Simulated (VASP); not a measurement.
Set up this calculation in VASP 6.6.1, as the native input.

```yaml
Task: single point
Functional: BLYP
Potentials_or_basis: VASP PAW PBE potentials, release 64 (Fe)
Cutoff: 520 eV
k_mesh: 17 × 17 × 17
Occupations: fermi-dirac, width 0.1 eV
Spin: no spin polarisation
Dipole_correction: no
Further_INCAR_settings: ALGO = Normal; EDIFF = 1e-06; NBANDS = 10
```

The structure of Fe lies in POSCAR:

```
Fe
1.0
    0.0000000000      1.7939142411      1.7939142411
    1.7939142411      0.0000000000      1.7939142411
    1.7939142411      1.7939142411      0.0000000000
Fe
1
Direct
    0.0000000000      0.0000000000      0.0000000000
```

This cell differs from its parent crystal: volume scaled by 1.08.

One way to write it, as run:

INCAR

```
SYSTEM = Fe
PREC = Accurate
ENCUT = 520
EDIFF = 1E-6
ISMEAR = -1
SIGMA = 0.1
LREAL = .FALSE.
LASPH = .TRUE.
NELM = 60
ALGO = Normal
ISIF = 2
LWAVE = .FALSE.
LCHARG = .FALSE.
GGA = B5
ALDAX = 1.0
AGGAX = 1.0
AGGAC = 1.0
ALDAC = 0.0
NBANDS = 10
```

KPOINTS

```
regular mesh
0
G
  17 17 17
  0 0 0
```

Potentials or basis: VASP PAW PBE potentials, release 64 (Fe).

Run with:

```console
$ cat potpaw_PBE.64/Fe/POTCAR > POTCAR
$ mpirun -np 1 vasp_std > vasp.out
```

It gave:

```json
{
 "Pressure": "-15.8 GPa",
 "Band gap on the k mesh": "zero (band 4 reaches 7.04 eV, above the bottom of band 5 at 5.36 eV)"
}
```

Caveat: the PAW data sets were made with another functional, which shifts forces and pressure a little; the run has no spin polarisation.

Run time: 35 s on 1 thread of AMD EPYC 7R43 64-Core Processor (Zen 3), with other jobs on the host, peak memory 0.1 GiB.
